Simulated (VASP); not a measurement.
Here is a VASP 6.6.1 calculation.

INCAR

```
SYSTEM = NiO
ALGO     = Normal         ! electronic algorithm
EDIFF    = 1E-7           ! SCF threshold, eV
ENCUT    = 520            ! plane-wave cutoff, eV
GGA      = PE             ! functional
ISIF     = 2              ! what is computed and relaxed
ISMEAR   = 0              ! smearing method
LASPH    = .TRUE.         ! aspherical terms in the spheres
LCHARG   = .FALSE.        ! write CHGCAR
LREAL    = .FALSE.        ! projectors in reciprocal space
LWAVE    = .FALSE.        ! write WAVECAR
NBANDS   = 15             ! bands
NELM     = 100            ! most SCF steps
PREC     = Accurate       ! precision mode
SIGMA    = 0.05           ! smearing width, eV
```

File KPOINTS:

```
k-points
0
G
  14 14 14
  0 0 0
```

Contents of POSCAR:

```
NiO
1.0
    1.4606491166      0.8433061607      2.3852168937
   -1.4606491166      0.8433061607      2.3852168937
    0.0000000000     -1.6866123213      2.3852168937
Ni O
1 1
Direct
    1.0000000000      0.0000000000      0.0000000000
    0.5000000000      0.5000000000      0.5000000000
```

Potentials or basis: VASP PAW PBE potentials, release 64 (Ni, O).

Command:

```console
$ cat potpaw_PBE.64/Ni/POTCAR potpaw_PBE.64/O/POTCAR > POTCAR
$ mpirun -np 1 vasp_std > vasp.out
```

(1) Predict the pressure.

(2) What does it give for the band gap on the k mesh?

## Answers

(1) 4.5 GPa.

(2) zero (bands 8 and 9 overlap by 2.96 eV).

Caveat: the cell stands under pressure; the run has no spin polarisation; semilocal functionals often make such compounds metallic where correlation or magnetic order opens a gap, which also shifts bond lengths.

The PBE single point behind this (2 atoms in its input) needed 11 s (wall time) on one MPI rank of Intel Xeon 6975P-C (Granite Rapids). The host was shared with other jobs.
